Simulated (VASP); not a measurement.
# Eu (Im-3m) in VASP: single point with PBE

Aim: the single point of Eu with PBE.

Program: VASP 6.6.1. These are calculated values, not measurements. Logs are shortened: lines on timing, memory, paths and dates and some standing lists are left out, and cuts for length are marked.

## 1. The cell of the first run

It takes space group Im-3m (No. 229, cubic). Conventional cell: a = 4.442 Å, b = 4.442 Å, c = 4.442 Å, α = 90.00°, β = 90.00°, γ = 90.00°. Eu (site symmetry m-3m) has 14 Eu at 3.85 to 4.44 Å within 5.1 Å.

## 2. Single point, PBE, collinear spin, ferromagnetic start (volume scaled by 1.04)

Contents of INCAR:

```
ALGO = Normal ; EDIFF = 1E-6
ENCUT = 520 ; GGA = PE
ISIF = 2 ; ISMEAR = -1
ISPIN = 2 ; LASPH = T
LCHARG = T ; LELF = T
LMAXMIX = 6 ; LORBIT = 11
LREAL = F ; LVHAR = T
LWAVE = F ; MAGMOM = 7
NBANDS = 18 ; NELM = 150
PREC = Accurate ; SIGMA = 0.05
```

Contents of KPOINTS:

```
k-points
0
Gamma
  14 14 14
```

Contents of POSCAR:

```
Eu
1.0
   -2.2209049823      2.2209049823      2.2209049823
    2.2209049823     -2.2209049823      2.2209049823
    2.2209049823      2.2209049823     -2.2209049823
Eu
1
Direct
    0.0000000000      0.0000000000      0.0000000000
```

Potentials or basis: VASP PAW PBE potentials, release 64 (Eu).

Command:

```sh
$ cat potpaw_PBE.64/Eu/POTCAR > POTCAR
$ mpirun -np 1 vasp_std > vasp.out
```

OUTCAR:

```text
EDIFF = 1E-6
   ENCUT = 520
   GGA = PE
   ISIF = 2
   ISMEAR = -1
   ISPIN = 2
   LASPH = T
   LORBIT = 11
   LREAL = F
   NELM = 150
   PREC = Accurate

 ion  position               nearest neighbor table
   1  0.000  0.000  0.000-

  LATTYP: Found a body centered cubic cell.
 ALAT       =     4.4418099646

  Lattice vectors:

 A1 = (  -2.2209049823,   2.2209049823,   2.2209049823)
 A2 = (   2.2209049823,  -2.2209049823,   2.2209049823)
 A3 = (   2.2209049823,   2.2209049823,  -2.2209049823)

Analysis of symmetry for initial positions (statically):
=====================================================================
 Subroutine PRICEL returns:
 Original cell was already a primitive cell.

 Routine SETGRP: Setting up the symmetry group for a
 body centered cubic supercell.

 Subroutine GETGRP returns: Found 48 space group operations
 (whereof 48 operations were pure point group operations)
 out of a pool of 48 trial point group operations.

The static configuration has the point symmetry O_h .

Analysis of symmetry for dynamics (positions and initial velocities):
=====================================================================
 Subroutine PRICEL returns:
 Original cell was already a primitive cell.

 Routine SETGRP: Setting up the symmetry group for a
 body centered cubic supercell.

 Subroutine GETGRP returns: Found 48 space group operations
 (whereof 48 operations were pure point group operations)
 out of a pool of 48 trial point group operations.

The dynamic configuration has the point symmetry O_h .

Analysis of structural, dynamic, and magnetic symmetry:
=====================================================================
 Subroutine PRICEL returns:
 Original cell was already a primitive cell.

 Routine SETGRP: Setting up the symmetry group for a
 body centered cubic supercell.

 Subroutine GETGRP returns: Found 48 space group operations
 (whereof 48 operations were pure point group operations)
 out of a pool of 48 trial point group operations.

The overall configuration has the point symmetry O_h .

 Subroutine INISYM returns: Found 48 space group operations
 (whereof 48 operations are pure point group operations),
 and found     1 'primitive' translations

----------------------------------------------------------------------------------------

                                     Primitive cell

  volume of cell :      43.8177

[... 98 lines left out ...]
   NUPDOWN=      -1.0000    fix difference up-down
   EMIN   =  10.00;   EMAX   =-10.00  energy-range for DOS
   EFERMI =   0.00;   METHOD = LEGACY
   ISMEAR =    -1;   SIGMA  =   0.05  broadening in eV -4-tet -1-fermi 0-gaus
   EFERMI_NEDOS =   21; number of points for ismear=-14 and -15
   IALGO  =     38    algorithm
   IMIX   =      4    mixing-type and parameters
     AMIX     =   0.40;   BMIX     =  1.00
     AMIX_MAG =   1.60;   BMIX_MAG =  1.00
  volume/ion in A,a.u.               =      43.82       295.70
  Fermi-wavevector in a.u.,A,eV,Ry     =   1.194010  2.256351 19.397268  1.425659
  Thomas-Fermi vector in A             =   2.330010
   LORBIT       =     11    0 simple, 1 ext, 2 COOP (PROOUT), +10 PAW based schemes
   GGA     = PE    functional components
   LHFCALC =     F    Hartree Fock is set to
   AEXX    =    0.0000 exact exchange contribution
   IVDW    =     0    specifies the selected vdW correction
   LEPSILON=     F    determine dielectric tensor
   LRPA    =     F    only Hartree local field effects (RPA)
 spin polarized calculation
  energy-cutoff  :      520.00
  volume of cell :       43.82
 maximum number of plane-waves:      1205
 NGX is ok and might be reduce to    30
   NGX = 15   NGY = 15   NGZ = 15

 number of electron      16.9999997 magnetization       7.2788590

 Free energy of the ion-electron system (eV)
  ---------------------------------------------------
  ext. energy  EPLUGINS =         0.00000000
  ---------------------------------------------------
  free energy    TOTEN  =       -11.43924209 eV

  energy without entropy =      -11.42600569  energy(sigma->0) =      -11.43262389

 E-fermi :   1.9666     XC(G=0):  -8.6661

 val. band max:        1.9626289374   @ k =  -0.4286  -0.4286   0.1429
 cond. band min:       1.9749070077   @ k =  -0.3571  -0.3571   0.0714
 fundamental gap:      0.0122780703
 Fermi energy:         1.9665976722

 spin component 1

 k-point     1 :       0.0000    0.0000    0.0000
  band No.  band energies     occupation
      1     -39.7155      1.00000
      2     -18.2993      1.00000
      3     -18.2993      1.00000
      4     -18.2993      1.00000
      5      -2.3526      1.00000
      6       1.4421      0.99997
[... 493 lines left out ...]
     17       7.1080      0.00000
     18       8.8183      0.00000

 [... further k-points ...]

 spin component 2

 k-point     1 :       0.0000    0.0000    0.0000
  band No.  band energies     occupation
      1     -36.5875      1.00000
      2     -15.9745      1.00000
      3     -15.9745      1.00000
      4     -15.9745      1.00000
      5      -1.6236      1.00000
      6       4.7172      0.00000
[... 493 lines left out ...]
     17       8.4387      0.00000
     18      10.1270      0.00000

 [... further k-points ...]

------------------------ aborting loop because EDIFF is reached ----------------------------------------

  FORCE on cell =-STRESS in cart. coord.  units (eV):
  Direction    XX          YY          ZZ          XY          YZ          ZX
  --------------------------------------------------------------------------------------
  -------------------------------------------------------------------------------------
  Total       -0.2122623     -0.2122623     -0.2122623      0.0000000     -0.0000000     -0.0000000
  in kB       -7.7612829     -7.7612829     -7.7612829      0.0000000     -0.0000000     -0.0000000
  external PRESSURE =      -7.7612829 kB  Pullay stress =       0.0000000 kB

 VOLUME and BASIS-vectors are now :
 -----------------------------------------------------------------------------
  energy-cutoff  :      520.00
  volume of cell :       43.82
      direct lattice vectors                 reciprocal lattice vectors
    -2.220904982  2.220904982  2.220904982     0.000000000  0.225133450  0.225133450
     2.220904982 -2.220904982  2.220904982     0.225133450  0.000000000  0.225133450
     2.220904982  2.220904982 -2.220904982     0.225133450  0.225133450  0.000000000

 POSITION                                       TOTAL-FORCE (eV/Angst)
 -----------------------------------------------------------------------------------
      0.00000      0.00000      0.00000         0.000000      0.000000     -0.000000
 -----------------------------------------------------------------------------------
    total drift:                               -0.000000     -0.000000      0.000000

  FREE ENERGIE OF THE ION-ELECTRON SYSTEM (eV)
  ---------------------------------------------------
  free  energy   TOTEN  =       -11.4392420851 eV

  energy  without entropy=      -11.4260056874  energy(sigma->0) =      -11.43262389

 total charge

# of ion       s       p       d       f       tot
--------------------------------------------------
    1        2.083   5.713   0.275   6.655  14.727

 magnetization (x)

# of ion       s       p       d       f       tot
--------------------------------------------------
    1       -0.004  -0.097   0.122   6.653   6.674
```

stdout:

```text
POSCAR found type information on POSCAR Eu
 POSCAR found :  1 types and       1 ions
 scaLAPACK will be used
 LDA part: xc-table for (Slater+PW92), standard interpolation
 POSCAR, INCAR and KPOINTS ok, starting setup
 FFT: planning ... GRIDC
 FFT: planning ... GRID_SOFT
 FFT: planning ... GRID
 WAVECAR not read
 entering main loop
```

It took 4.9 min on 1 thread of Oxide Virtual Turin-like, shared host; peak memory 0.26 GiB.

Results:

```
Free energy                                           : -11.4392 eV
Pressure                                              : -0.8 GPa
Net moment                                            : 7.28 μB per cell
Site moments                                          : Eu +6.67 μB
Valence electrons inside the program's atomic spheres : Eu 14.73
```

Levels at points of the mesh, in eV from the Fermi level:
Spin up:
| k point | band 9 | band 10 | band 11 | band 12 | band 13 | band 14 | band 15 | band 16 |
| --- | --- | --- | --- | --- | --- | --- | --- | --- |
| (0.00, 0.00, 0.00) | -0.38 | -0.38 | -0.38 | -0.34 | 1.78 | 1.78 | 1.78 | 3.43 |
| (0.50, 0.00, 0.00) | -0.40 | -0.39 | -0.38 | -0.36 | 0.44 | 0.72 | 3.32 | 4.02 |
| (0.50, 0.50, 0.50) | -0.49 | -0.49 | -0.34 | -0.34 | -0.34 | 4.80 | 4.80 | 4.80 |
Spin down:
| k point | band 1 | band 2 | band 3 | band 4 | band 5 | band 6 | band 7 | band 8 | band 9 | band 10 |
| --- | --- | --- | --- | --- | --- | --- | --- | --- | --- | --- |
| (0.00, 0.00, 0.00) | -38.55 | -17.94 | -17.94 | -17.94 | -3.59 | 2.75 | 2.75 | 2.75 | 3.98 | 3.98 |
| (0.50, 0.00, 0.00) | -38.52 | -18.43 | -18.10 | -17.94 | -0.93 | 1.30 | 1.43 | 3.91 | 4.22 | 4.28 |
| (0.50, 0.50, 0.50) | -38.49 | -18.28 | -18.28 | -18.28 | -0.26 | -0.26 | 3.92 | 3.92 | 3.92 | 4.15 |

Caveat: spin-orbit coupling is left out, which moves the levels of the heavy elements.
